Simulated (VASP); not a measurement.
# PtSe2 (P-3m1) in VASP: further runs, part 2 of 2

VASP 6.6.1.

## 4. Single point, RPBE+D4 (18.71 Å³/atom)

This run uses another cell than the first one, of 18.71 Å³/atom.

Contents of INCAR:

```
SYSTEM = PtSe2
PREC = Accurate ; ENCUT = 500
EDIFF = 1E-6 ; ISMEAR = 0
SIGMA = 0.05 ; LREAL = .False.
LASPH = .True. ; NELM = 120
ALGO = Normal ; ISIF = 2
LWAVE = .False. ; LCHARG = .False.
GGA = RP ; IVDW = 13
NBANDS = 18 ; GGA_COMPAT = .False.
```

Contents of KPOINTS:

```
regular mesh
0
Gamma
  8 8 6
  0 0 0
```

Contents of POSCAR:

```
PtSe2
1.0
    3.7492156940      0.0000000001      0.0000000000
   -1.8746078471      3.2469160353      0.0000000000
    0.0000000000      0.0000000000      4.6108305275
Pt Se
1 2
Direct
    0.0000000000      0.0000000000      0.0000000000
    0.3333333333      0.6666666667      0.2761974487
    0.6666666667      0.3333333333      0.7238025513
```

Started as:

```
$ cat potpaw_PBE.64/Pt/POTCAR potpaw_PBE.64/Se/POTCAR > POTCAR
$ mpirun -np 1 vasp_std > vasp.out
```

It took 29 s on 1 thread of Intel Xeon 8481C, shared host; peak memory 0.2 GiB.

The run converged. Its results:

- Free energy: -15.8515 eV
- Pressure: 1.7 GPa
- Largest force: 0.007 eV/Å
- Band gap on the k mesh: zero (bands 11 and 12 overlap by 0.85 eV)
- Dispersion energy per atom: -1.085 eV

Forces on the atoms (eV/Å):
```
Pt   0.000  0.000  0.000
Se   0.000  0.000  0.007
Se   0.000  0.000 -0.007
```

Levels at points of the mesh, in eV from the Fermi level:
```tsv
k point	band 8	band 9	band 10	band 11	band 12	band 13	band 14	band 15
(0.00, 0.00, 0.00)	-2.49	-0.99	-0.99	0.83	0.83	0.97	3.25	4.46
(0.50, 0.00, 0.00)	-3.47	-3.35	-3.29	-2.97	0.49	2.82	5.40	6.44
(0.00, 0.00, 0.50)	-2.92	-1.99	-1.99	-1.69	2.54	2.54	5.21	6.49
(0.50, 0.00, 0.50)	-3.38	-3.09	-2.50	-1.00	0.38	1.63	5.10	5.45
```

Caveat: the dispersion term is far too large for a dense solid, which distorts pressure and volume; the PAW data sets were made with another functional, which shifts forces and pressure a little; spin-orbit coupling is left out, which moves the levels of the heavy elements.

## 5. Single point, RPBE+D4 (19.86 Å³/atom)

This run uses another cell than the first one, of 19.86 Å³/atom.

Contents of INCAR:

```
SYSTEM = PtSe2
PREC = Accurate
ENCUT = 500
EDIFF = 1E-6
ISMEAR = 0
SIGMA = 0.05
LREAL = .FALSE.
LASPH = .TRUE.
NELM = 120
ALGO = Normal
ISIF = 2
LWAVE = .FALSE.
LCHARG = .FALSE.
GGA = RP
IVDW = 13
NBANDS = 18
GGA_COMPAT = .FALSE.
```

Contents of KPOINTS:

```
regular mesh
0
G
  8 8 6
  0 0 0
```

Contents of POSCAR:

```
PtSe2
1.0
    3.7776932470      0.0000000001      0.0000000000
   -1.8888466236      3.2715783196      0.0000000000
    0.0000000000      0.0000000000      4.8196321912
Pt Se
1 2
Direct
    0.0000000000      0.0000000000      0.0000000000
    0.3333333333      0.6666666667      0.2669144393
    0.6666666667      0.3333333333      0.7330855607
```

Potentials or basis: VASP PAW PBE potentials, release 64 (Pt, Se).

Started as:

```
$ cat potpaw_PBE.64/Pt/POTCAR potpaw_PBE.64/Se/POTCAR > POTCAR
$ mpirun -np 1 vasp_std > vasp.out
```

OUTCAR:

```text
SYSTEM = PtSe2
   PREC = Accurate
   ENCUT = 500
   EDIFF = 1E-6
   ISMEAR = 0
   LREAL = .FALSE.
   LASPH = .TRUE.
   NELM = 120
   ISIF = 2
   GGA = RP
   IVDW = 13

 ion  position               nearest neighbor table
   1  0.000  0.000  0.000-   2 2.53   3 2.53   3 2.53   2 2.53   3 2.53   2 2.53
   2  0.333  0.667  0.267-   1 2.53   1 2.53   1 2.53
   3  0.667  0.333  0.733-   1 2.53   1 2.53   1 2.53

  LATTYP: Found a hexagonal cell.
 ALAT       =     3.7776932470
 C/A-ratio  =     1.2758135391

  Lattice vectors:

[... 695 lines left out ...]
  DFT-D4 for vdW energy calculation

  Edisp (eV):   -3.05666

  FORCE on cell =-STRESS in cart. coord.  units (eV):
  Direction    XX          YY          ZZ          XY          YZ          ZX
  --------------------------------------------------------------------------------------
  -------------------------------------------------------------------------------------
  Total      -1.03291    -1.03291    -1.01244     0.00000     0.00000     0.00000
  in kB     -27.78270   -27.78270   -27.23202     0.00000     0.00000     0.00000
  external pressure =      -27.60 kB  Pullay stress =        0.00 kB

 VOLUME and BASIS-vectors are now :
 -----------------------------------------------------------------------------
  energy-cutoff  :      500.00
  volume of cell :       59.57
      direct lattice vectors                 reciprocal lattice vectors
     3.777693247  0.000000000  0.000000000     0.264711805  0.152831432  0.000000000
    -1.888846624  3.271578320  0.000000000    -0.000000000  0.305662864  0.000000000
     0.000000000  0.000000000  4.819632191     0.000000000  0.000000000  0.207484713

 POSITION                                       TOTAL-FORCE (eV/Angst)
 -----------------------------------------------------------------------------------
      0.00000      0.00000      0.00000         0.000000     -0.000000      0.000000
     -0.00000      2.18105      1.28643         0.000000      0.000000      0.008205
      1.88885      1.09053      3.53320        -0.000000     -0.000000     -0.008205
 -----------------------------------------------------------------------------------
    total drift:                               -0.000000      0.000000      0.000000

  FREE ENERGIE OF THE ION-ELECTRON SYSTEM (eV)
  ---------------------------------------------------
  free  energy   TOTEN  =       -15.8356356385 eV

  energy  without entropy=      -15.8348207514  energy(sigma->0) =      -15.83522819
```

stdout:

```text
POSCAR found type information on POSCAR PtSe
 POSCAR found :  2 types and       3 ions
 scaLAPACK will be used
 -----------------------------------------------------------------------------
|                                                                             |
|                                                                             |
|     You enforced a specific xc type in the INCAR file but a different       |
|     I HOPE YOU KNOW WHAT YOU ARE DOING!                                     |
|                                                                             |
 -----------------------------------------------------------------------------

 LDA part: xc-table for (Slater+PW92), standard interpolation
 POSCAR, INCAR and KPOINTS ok, starting setup
 FFT: planning ... GRIDC
 FFT: planning ... GRID_SOFT
 FFT: planning ... GRID
 WAVECAR not read
 entering main loop
```

Run time: 49 s. Hardware: 1 thread of Intel Xeon 8481C, shared host; peak memory 0.2 GiB.

What came out:

* Free energy: -15.8356 eV
* Pressure: -2.8 GPa
* Largest force: 0.008 eV/Å
* Band gap on the k mesh: zero (bands 11 and 12 overlap by 0.80 eV)
* Dispersion energy per atom: -1.019 eV

Forces on the atoms (eV/Å):
```
Pt   0.000  0.000  0.000
Se   0.000  0.000  0.008
Se   0.000  0.000 -0.008
```

Levels at points of the mesh, in eV from the Fermi level:
| k point | band 9 | band 10 | band 11 | band 12 | band 13 | band 14 |
| --- | --- | --- | --- | --- | --- | --- |
| (0.00, 0.00, 0.00) | -1.01 | -1.01 | 0.77 | 1.02 | 1.02 | 3.43 |
| (0.50, 0.00, 0.00) | -3.30 | -3.24 | -2.90 | 0.49 | 2.47 | 5.06 |
| (0.00, 0.00, 0.50) | -1.74 | -1.74 | -1.72 | 2.30 | 2.30 | 5.05 |
| (0.50, 0.00, 0.50) | -3.06 | -2.56 | -1.10 | 0.57 | 1.46 | 4.93 |

Caveat: the dispersion term is far too large for a dense solid, which distorts pressure and volume; the PAW data sets were made with another functional, which shifts forces and pressure a little; spin-orbit coupling is left out, which moves the levels of the heavy elements.

## 6. Overview

```tsv
level	cell	gap on the mesh (eV)	pressure (GPa)	largest force (eV/Å)
RPBE+D4	a = 3.760, b = 3.760, c = 4.679 Å, angles 90.0, 90.0, 120.0°, 3 atoms, atomic positions A	none	-0.1	0.01
revPBE	a = 3.761, b = 3.761, c = 6.184 Å, angles 90.0, 90.0, 120.0°, 3 atoms, atomic positions B	0.70	1.0	0.02
RPBE+D4	a = 3.749, b = 3.749, c = 4.611 Å, angles 90.0, 90.0, 120.0°, 3 atoms, atomic positions C	none	1.7	0.01
RPBE+D4	a = 3.778, b = 3.778, c = 4.820 Å, angles 90.0, 90.0, 120.0°, 3 atoms, atomic positions D	none	-2.8	0.01
```

Alike in all rows: task single point; potentials or basis VASP PAW PBE potentials, release 64 (Pt, Se); no spin polarisation; k mesh 8 × 8 × 6; cutoff (eV) 500; smearing gaussian 0.05 eV.

Caveats: the PAW data sets were made with another functional, which shifts forces and pressure a little; spin-orbit coupling is left out, which moves the levels of the heavy elements; the dispersion term is far too large for a dense solid, which distorts pressure and volume (at least some runs); this functional lacks dispersion, which binds layers or chains, so the pressure and a relaxed spacing across them are unreliable (at least some runs).

Total energies depend on the potentials used, so only differences within one code and one set of settings carry meaning.
